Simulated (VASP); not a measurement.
# MoS2 in VASP: single point with PBEsol+D4

Aim: the single point of MoS2 with PBEsol+D4.

All numbers are computed with VASP 6.6.1; they aren't measurements. Logs are shortened: lines on timing, memory, paths and dates and some standing lists are left out, and cuts for length are marked.

## (1) The cell of the first run

The cell holds a slab with vacuum, 3 atoms: a = 3.160 Å, b = 3.160 Å, c = 21.320 Å, α = 90.00°, β = 90.00°, γ = 120.00°.

## (2) Single point, PBEsol+D4

The input, INCAR:

```
ALGO = Normal
DIPOL = 0.5 0.5 0.421
EDIFF = 1E-6
ENCUT = 400
GGA = PS
GGA_COMPAT = False
IDIPOL = 3
ISIF = 2
ISMEAR = 0
IVDW = 13
LASPH = True
LCHARG = True
LDIPOL = True
LELF = True
LREAL = False
LVACPOTAV = True
LVHAR = True
LWAVE = False
NBANDS = 20
NELM = 120
NELMDL = -8
PREC = Accurate
SIGMA = 0.04
```

The input, KPOINTS:

```
k-points
0
Gamma
  12 12 1
```

The input, POSCAR:

```
MoS2
1.0
    3.1603592210      0.0000000000      0.0000000000
   -1.5801796105      2.7369513705      0.0000000000
    0.0000000000      0.0000000000     21.3200000000
S Mo
2 1
Direct
    0.6666666667      0.3333333333      0.3486258362
    0.6666666667      0.3333333333      0.4939080938
    0.3333333333      0.6666666667      0.4212785288
```

Potentials or basis: VASP PAW PBE potentials, release 64 (S, Mo_sv).

The run is started by

```bash
$ cat potpaw_PBE.64/S/POTCAR potpaw_PBE.64/Mo_sv/POTCAR > POTCAR
$ mpirun -np 1 vasp_std > vasp.out
```

OUTCAR:

```text
EDIFF = 1E-6
   ENCUT = 400
   GGA = PS
   ISIF = 2
   ISMEAR = 0
   IVDW = 13
   LASPH = True
   LREAL = False
   NELM = 120
   NELMDL = -8
   PREC = Accurate

 ion  position               nearest neighbor table
   1  0.667  0.333  0.349-   3 2.39   3 2.39   3 2.39
   2  0.667  0.333  0.494-   3 2.39   3 2.39   3 2.39
   3  0.333  0.667  0.421-   2 2.39   2 2.39   2 2.39   1 2.39   1 2.39   1 2.39

  LATTYP: Found a hexagonal cell.
 ALAT       =     3.1603592210
 C/A-ratio  =     6.7460685666

  Lattice vectors:

 A1 = (   3.1603592210,   0.0000000000,   0.0000000000)
 A2 = (  -1.5801796105,   2.7369513705,   0.0000000000)
 A3 = (   0.0000000000,   0.0000000000,  21.3200000000)

Analysis of symmetry for initial positions (statically):
=====================================================================
 Subroutine PRICEL returns:
 Original cell was already a primitive cell.

 Routine SETGRP: Setting up the symmetry group for a
 hexagonal supercell.

 Subroutine GETGRP returns: Found  6 space group operations
 (whereof  6 operations were pure point group operations)
 out of a pool of 24 trial point group operations.

The static configuration has the point symmetry C_3v.

Analysis of symmetry for dynamics (positions and initial velocities):
=====================================================================
 Subroutine PRICEL returns:
 Original cell was already a primitive cell.

 Routine SETGRP: Setting up the symmetry group for a
 hexagonal supercell.

 Subroutine GETGRP returns: Found  6 space group operations
 (whereof  6 operations were pure point group operations)
 out of a pool of 24 trial point group operations.

The dynamic configuration has the point symmetry C_3v.

 Subroutine INISYM returns: Found  6 space group operations
 (whereof  6 operations are pure point group operations),
 and found     1 'primitive' translations

----------------------------------------------------------------------------------------

                                     Primitive cell

  volume of cell :     184.4127

  direct lattice vectors                    reciprocal lattice vectors
     3.160359221  0.000000000  0.000000000     0.316419726  0.182685014  0.000000000
    -1.580179611  2.736951370  0.000000000     0.000000000  0.365370028  0.000000000
     0.000000000  0.000000000 21.320000000     0.000000000  0.000000000  0.046904315

  length of vectors
     3.160359221  3.160359221 21.320000000     0.365370028  0.365370028  0.046904315

  position of ions in fractional coordinates (direct lattice)
     0.666666667  0.333333333  0.348625836
     0.666666667  0.333333333  0.493908094
     0.333333333  0.666666667  0.421278529

  ion indices of the primitive-cell ions
   primitive index   ion index
                 1           1
                 2           2
                 3           3

----------------------------------------------------------------------------------------

 KPOINTS: k-points

Automatic generation of k-mesh.
 Grid dimensions read from file:
 generate k-points for:   12   12    1

 Generating k-lattice:

  Cartesian coordinates                     Fractional coordinates (reciprocal lattice)
     0.026368311  0.015223751  0.000000000     0.083333333 -0.000000000  0.000000000
     0.000000000  0.030447502  0.000000000     0.000000000  0.083333333  0.000000000
     0.000000000  0.000000000  0.046904315     0.000000000  0.000000000  1.000000000

  Length of vectors
     0.030447502  0.030447502  0.046904315

  Shift w.r.t. Gamma in fractional coordinates (k-lattice)
     0.000000000  0.000000000  0.000000000

 Subroutine IBZKPT returns following result:
 ===========================================

 Found     19 irreducible k-points:

 Following reciprocal coordinates:
            Coordinates               Weight
  0.000000  0.000000  0.000000      1.000000
  0.083333  0.000000  0.000000      6.000000
  0.166667  0.000000  0.000000      6.000000
  0.250000 -0.000000  0.000000      6.000000
  0.333333  0.000000  0.000000      6.000000
  0.416667 -0.000000  0.000000      6.000000
[... 11 lines left out ...]
  0.333333  0.250000  0.000000     12.000000
  0.333333  0.333333  0.000000      2.000000
   k-points           NKPTS =     19   k-points in BZ     NKDIM =     19   number of bands    NBANDS=     20
   number of dos      NEDOS =    301   number of ions     NIONS =      3
   total plane-waves  NPLWV =  80640
   dimension x,y,z NGX =    24 NGY =   24 NGZ =  140
   dimension x,y,z NGXF=    48 NGYF=   48 NGZF=  280
   ions per type =               2   1
   NGX,Y,Z   is equivalent  to a cutoff of  12.62, 12.62, 10.92 a.u.
   NGXF,Y,Z  is equivalent  to a cutoff of  25.25, 25.25, 21.83 a.u.
 SYSTEM =  unknown system
   PREC   = accura    normal or accurate (medium, high low for compatibility)
   ISTART =      0    job   : 0-new  1-cont  2-samecut
   ICHARG =      2    charge: 1-file 2-atom 10-const
   ISPIN  =      1    spin polarized calculation?
   LNONCOLLINEAR =      F non collinear calculations
   LSORBIT =      F    spin-orbit coupling
   LASPH  =      T    aspherical Exc in radial PAW
   ENCUT  =  400.0 eV  29.40 Ry    5.42 a.u.   5.15  5.15 34.77*2*pi/ulx,y,z
   NELM   =    120;   NELMIN=  2; NELMDL= -8     # of ELM steps
   EDIFF  = 0.1E-05   stopping-criterion for ELM
   LREAL  =      F    real-space projection
   EDIFFG = 0.1E-04   stopping-criterion for IOM
   NSW    =      0    number of steps for IOM
   IBRION =     -1    ionic relax: 0-MD 1-quasi-New 2-CG
   NFREE  =      0    steps in history (QN), initial steepest desc. (CG)
   ISIF   =      2    stress and relaxation
   ISYM   =      2    0-nonsym 1-usesym 2-fastsym
   POTIM  = 0.5000    time-step for ionic-motion
   TEBEG  =    0.0;   TEEND  =   0.0 temperature during run
   PSTRESS=    0.0 pullay stress
   NELECT =      26.0000    total number of electrons
   NUPDOWN=      -1.0000    fix difference up-down
   EMIN   =  10.00;   EMAX   =-10.00  energy-range for DOS
   EFERMI =   0.00;   METHOD = LEGACY
   ISMEAR =     0;   SIGMA  =   0.04  broadening in eV -4-tet -1-fermi 0-gaus
   EFERMI_NEDOS =   21; number of points for ismear=-14 and -15
   IALGO  =     38    algorithm
   IMIX   =      4    mixing-type and parameters
     AMIX     =   0.40;   BMIX     =  1.00
     AMIX_MAG =   1.60;   BMIX_MAG =  1.00
  volume/ion in A,a.u.               =      61.47       414.83
  Fermi-wavevector in a.u.,A,eV,Ry     =   0.852058  1.610156  9.877863  0.726002
  Thomas-Fermi vector in A             =   1.968287
   LORBIT       =      0    0 simple, 1 ext, 2 COOP (PROOUT), +10 PAW based schemes
   GGA     = PS    functional components
   LHFCALC =     F    Hartree Fock is set to
   AEXX    =    0.0000 exact exchange contribution
   IVDW    =    13    specifies the selected vdW correction
   LEPSILON=     F    determine dielectric tensor
   LRPA    =     F    only Hartree local field effects (RPA)
 non-spin polarized calculation
 Gauss-broadening in eV      SIGMA  =   0.04
  energy-cutoff  :      400.00
  volume of cell :      184.41
 maximum number of plane-waves:      3371
 NGX is ok and might be reduce to    24
   NGX = 11   NGY = 11   NGZ = 69

 dipolmoment           0.000000      0.000000     -0.000026 electrons x Angstroem

 number of electron      26.0000000 magnetization

 dipolmoment           0.000000      0.000000      0.000011 electrons x Angstroem

 Free energy of the ion-electron system (eV)
  ---------------------------------------------------
  ext. energy  EPLUGINS =         0.00000000
  ---------------------------------------------------
  free energy    TOTEN  =       -23.41937712 eV

  energy without entropy =      -23.41937712  energy(sigma->0) =      -23.41937712

 E-fermi :  -1.9600     XC(G=0):  -3.6337

 val. band max:       -2.2674488461   @ k =   0.0000   0.0000   0.0000
 cond. band min:      -0.5568379688   @ k =   0.3333   0.3333   0.0000
 fundamental gap:      1.7106108773
 Fermi energy:        -1.9599879007

 k-point     1 :       0.0000    0.0000    0.0000
  band No.  band energies     occupation
      1     -62.9842      2.00000
      2     -37.1866      2.00000
      3     -36.9485      2.00000
      4     -36.9485      2.00000
      5     -16.4503      2.00000
      6     -15.0685      2.00000
[... 12 lines left out ...]
     19       3.4400      0.00000
     20       3.8583      0.00000

 k-point     2 :       0.0833    0.0000    0.0000
  band No.  band energies     occupation
      1     -62.9814      2.00000
      2     -37.1810      2.00000
      3     -36.9766      2.00000
      4     -36.9548      2.00000
      5     -16.3430      2.00000
      6     -15.0259      2.00000
[... 12 lines left out ...]
     19       3.5773      0.00000
     20       4.0890      0.00000

 k-point     3 :       0.1667    0.0000    0.0000
  band No.  band energies     occupation
      1     -62.9737      2.00000
      2     -37.1659      2.00000
      3     -37.0529      2.00000
      4     -36.9721      2.00000
      5     -16.0380      2.00000
      6     -14.9048      2.00000
[... 12 lines left out ...]
     19       3.9776      0.00000
     20       4.5269      0.00000

 k-point     4 :       0.2500   -0.0000    0.0000
  band No.  band energies     occupation
      1     -62.9632      2.00000
      2     -37.1560      2.00000
      3     -37.1450      2.00000
      4     -36.9959      2.00000
      5     -15.5862      2.00000
      6     -14.7270      2.00000
[... 314 lines left out ...]
 k-point    18 :       0.3333    0.2500    0.0000
  band No.  band energies     occupation
      1     -62.9383      2.00000
      2     -37.2871      2.00000
      3     -37.1613      2.00000
      4     -37.0957      2.00000
      5     -14.2829      2.00000
      6     -14.1864      2.00000
[... 12 lines left out ...]
     19       6.0027      0.00000
     20       7.0965      0.00000

 k-point    19 :       0.3333    0.3333    0.0000
  band No.  band energies     occupation
      1     -62.9369      2.00000
      2     -37.2569      2.00000
      3     -37.2085      2.00000
      4     -37.0928      2.00000
      5     -14.2000      2.00000
      6     -14.1437      2.00000
[... 12 lines left out ...]
     19       5.3859      0.00000
     20       7.3911      0.00000

------------------------ aborting loop because EDIFF is reached ----------------------------------------

  DFT-D4 for vdW energy calculation

  Edisp (eV):   -0.50455

  FORCE on cell =-STRESS in cart. coord.  units (eV):
  Direction    XX          YY          ZZ          XY          YZ          ZX
  --------------------------------------------------------------------------------------
  -------------------------------------------------------------------------------------
  Total      -1.11284    -1.11284    -0.07697     0.00000     0.00000     0.00000
  in kB      -9.66836    -9.66836    -0.66871     0.00000     0.00000     0.00000
  external pressure =       -6.67 kB  Pullay stress =        0.00 kB

 VOLUME and BASIS-vectors are now :
 -----------------------------------------------------------------------------
  energy-cutoff  :      400.00
  volume of cell :      184.41
      direct lattice vectors                 reciprocal lattice vectors
     3.160359221  0.000000000  0.000000000     0.316419726  0.182685014  0.000000000
    -1.580179611  2.736951370  0.000000000     0.000000000  0.365370028  0.000000000
     0.000000000  0.000000000 21.320000000     0.000000000  0.000000000  0.046904315

 POSITION                                       TOTAL-FORCE (eV/Angst)
 -----------------------------------------------------------------------------------
      1.58018      0.91232      7.43270        -0.000000      0.000000     -0.005586
      1.58018      0.91232     10.53012         0.000000     -0.000000      0.013204
     -0.00000      1.82463      8.98166         0.000000      0.000000     -0.007618
 -----------------------------------------------------------------------------------
    total drift:                                0.000000     -0.000000      0.000068

  FREE ENERGIE OF THE ION-ELECTRON SYSTEM (eV)
  ---------------------------------------------------
  free  energy   TOTEN  =       -23.9239273211 eV

  energy  without entropy=      -23.9239273211  energy(sigma->0) =      -23.92392732

 vacuum level on the upper side and lower side of the slab         3.690         3.690
```

Run time: 75 s. Hardware: 1 thread of Intel Xeon (Emerald Rapids), shared host; peak memory 0.27 GiB.

Results:

```yaml
Free_energy: -23.9239 eV
Largest_force: 0.013 eV/Å
Band_gap_on_the_k_mesh: 1.71 eV (least direct gap 1.73 eV)
Dispersion_energy_per_atom: -0.168 eV
```

Forces in eV/Å, atoms in the order of the input:
```
S    0.000  0.000 -0.006
S    0.000  0.000  0.013
Mo   0.000  0.000 -0.008
```

Caveat: the PAW data sets were made with another functional, which shifts forces and pressure a little.
